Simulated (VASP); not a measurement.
Write the native input for VASP 6.6.1 that does the following.

- Task: single point
- Functional: PBE
- Potentials or basis: VASP PAW PBE potentials, release 64 (Na_pv)
- Cutoff: 520 eV
- k mesh: 8 × 8 × 5
- Occupations: fermi-dirac, width 0.1 eV
- Spin: no spin polarisation
- Dipole correction: no
- k mesh for the DOS: 12 × 12 × 8
- Occupations for the DOS: tetrahedron
- Further INCAR settings: ALGO = Normal; EDIFF = 1e-06

Crystal: Na.

```
Na
1.0
     3.77459    0.00000    0.00000
    -1.88730    3.26889    0.00000
     0.00000    0.00000   12.00750
Na
4
Direct
  0.00000 0.00000 0.00000
  0.00000 0.00000 0.50000
  0.33333 0.66667 0.25000
  0.66667 0.33333 0.75000
```

This isn't the form of Na at room conditions, which is bcc.

The input as run:

POSCAR

```
Na
1.0
    3.7745942718      0.0000000000      0.0000000000
   -1.8872971359      3.2688945284      0.0000000000
    0.0000000000      0.0000000000     12.0074978156
Na
4
Direct
    0.0000000000      0.0000000000      0.0000000000
    0.0000000000      0.0000000000      0.5000000000
    0.3333333333      0.6666666667      0.2500000000
    0.6666666667      0.3333333333      0.7500000000
```

INCAR.step1

```
SYSTEM = Na
  PREC = Accurate
  ENCUT = 520
  EDIFF = 1E-6
  ISMEAR = -1
  SIGMA = 0.1
  LREAL = .FALSE.
  LASPH = .TRUE.
  NELM = 60
  ALGO = Normal
  ISIF = 2
  LWAVE = .FALSE.
  LCHARG = .TRUE.
  GGA = PE
  NBANDS = 22
```

KPOINTS.step1

```
regular mesh
0
G
  8 8 5
  0 0 0
```

INCAR.step2

```
SYSTEM = Na
  PREC = Accurate
  ENCUT = 520
  EDIFF = 1E-6
  ISMEAR = -5
  SIGMA = 0.1
  LREAL = .FALSE.
  LASPH = .TRUE.
  NELM = 60
  ALGO = Normal
  ISIF = 2
  LWAVE = .FALSE.
  LCHARG = .FALSE.
  GGA = PE
  LORBIT = 11
  NEDOS = 2001
  ICHARG = 11
```

KPOINTS.step2

```
regular mesh
0
G
  12 12 8
  0 0 0
```

Potentials or basis: VASP PAW PBE potentials, release 64 (Na_pv).

Launch:

```bash
$ cat potpaw_PBE.64/Na_pv/POTCAR > POTCAR
$ cp INCAR.step1 INCAR
$ cp KPOINTS.step1 KPOINTS
$ mpirun -np 1 vasp_std > vasp.out
$ cp INCAR.step2 INCAR
$ cp KPOINTS.step2 KPOINTS
$ mpirun -np 1 vasp_std > vasp.out
```

Results of the run:

- Valence electrons inside the program's atomic spheres: Na 6.06

Run time: 2.7 min on 1 thread of Intel(R) Xeon(R) Platinum 8488C (Sapphire Rapids), with other jobs on the host, peak memory 0.34 GiB.
